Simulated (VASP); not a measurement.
Set up this calculation in VASP 6.6.1, as the native input.

| Property | Result |
| --- | --- |
| Task | single point |
| Functional | PBE |
| Dispersion | D3(BJ) |
| Potentials or basis | VASP PAW PBE potentials, release 64 (Zn, O) |
| Cutoff | 520 eV |
| k mesh | 9 × 9 × 1 |
| Occupations | gaussian, width 0.05 eV |
| Spin | no spin polarisation |
| Dipole correction | yes |
| Further INCAR settings | ALGO = Normal; EDIFF = 1e-06; NBANDS = 26; NELMDL = -8 |

The structure of ZnO lies in POSCAR:

```
ZnO
1.0
    3.2718507653      0.0000000000      0.0000000000
   -1.6359253827      2.8335058801      0.0000000000
    0.0000000000      0.0000000000     17.5000000000
Zn O
2 2
Direct
    0.3333333333      0.6666666667      0.2571428571
    0.6666666667      0.8333333333      0.4971428571
    0.6666666667      0.3333333333      0.2571428571
    0.3333333333      1.1666666667      0.4971428571
```

This cell differs from its parent crystal: layers slid over each other.

One way to write it, as run:

INCAR

```
PREC     = Accurate       # precision mode
ENCUT    = 520            # plane-wave cutoff, eV
EDIFF    = 1E-6           # SCF threshold, eV
ISMEAR   = 0              # smearing method
SIGMA    = 0.05           # smearing width, eV
LREAL    = F              # projectors in reciprocal space
LASPH    = T              # aspherical terms in the spheres
NELM     = 120            # most SCF steps
ALGO     = Normal         # electronic algorithm
ISIF     = 2              # what is computed and relaxed
LWAVE    = F              # write WAVECAR
LCHARG   = F              # write CHGCAR
LDIPOL   = T            
IDIPOL   = 3            
DIPOL    = 0.5 0.5 0.377
GGA      = PE             # functional
IVDW     = 12             # dispersion correction
NBANDS   = 26             # bands
GGA_COMPAT= F            
NELMDL   = -8
```

KPOINTS

```
Automatic mesh
0
Gamma
  9 9 1
```

Potentials or basis: VASP PAW PBE potentials, release 64 (Zn, O).

Launch:

```bash
$ cat potpaw_PBE.64/Zn/POTCAR potpaw_PBE.64/O/POTCAR > POTCAR
$ mpirun -np 1 vasp_std > vasp.out
```

Results of the run:

| Quantity | Value |
| --- | --- |
| Largest force | 0.065 eV/Å |
| Band gap on the k mesh | 1.35 eV |
| Dispersion energy per atom | -0.104 eV |

Caveat: the cell differs from its parent crystal (layers slid over each other).

It took 3.5 min on 1 thread of Intel Xeon 8259CL (shared host), peak memory 0.32 GiB.
